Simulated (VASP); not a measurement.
Write the native input for VASP 6.6.1 that does the following.

* Task: relaxation of cell and atoms
* Functional: PBEsol
* Potentials or basis: VASP PAW PBE potentials, release 64 (Ga_d, P)
* Cutoff: 500 eV
* k mesh: 6 × 6 × 6
* Occupations: fermi-dirac, width 0.05 eV
* Spin: no spin polarisation
* Dipole correction: no
* Further INCAR settings: ALGO = Normal; EDIFF = 1e-07; IBRION = 2; EDIFFG = -0.01; NSW = 80; ISIF = 3

The structure of Ga3P lies in POSCAR:

```
Ga3P
1.0
    4.1939580000      0.0000000000      0.0000000000
    0.0000000000      4.1939580000      0.0000000000
    0.0000000000      0.0000000000      4.1939580000
Ga P
3 1
Direct
    0.0000000000      0.5000000000      0.5000000000
    0.5000000000      0.0000000000      0.5000000000
    0.5000000000      0.5000000000      0.0000000000
    0.0000000000      0.0000000000      0.0000000000
```

These files were run (other wordings do the same):

INCAR

```
PREC = Accurate ; ENCUT = 500
EDIFF = 1E-7 ; ISMEAR = -1
SIGMA = 0.05 ; LREAL = F
LASPH = T ; NELM = 120
ALGO = Normal ; ISIF = 3
LWAVE = F ; LCHARG = F
GGA = PS ; IBRION = 2
NSW = 80 ; EDIFFG = -0.01
GGA_COMPAT = F ; NELMIN = 4
```

KPOINTS

```
Automatic mesh
0
Gamma
  6 6 6
```

Potentials or basis: VASP PAW PBE potentials, release 64 (Ga_d, P).

Run with:

```sh
$ cat potpaw_PBE.64/Ga_d/POTCAR potpaw_PBE.64/P/POTCAR > POTCAR
$ mpirun -np 1 vasp_std > vasp.out
```

Results of the run:

The relaxed volume is 17.29 Å³/atom, the relaxed cell is a = 4.105 Å, b = 4.105 Å, c = 4.105 Å, α = 90.00°, β = 90.00°, γ = 90.00° and the space group after relaxing (to 0.1 Å) is Pm-3m (No. 221). The energy gained by relaxing is 12.3 meV/atom and the ionic steps are 3. The pressure after relaxing is 0.0 GPa. The band gap on the k mesh is zero (bands 22 and 23 overlap by 5.20 eV).

Caveat: the PAW data sets were made with another functional, which shifts forces and pressure a little.

It took 48 s on 1 thread of Intel Xeon 8481C, on a shared host, peak memory 0.19 GiB.
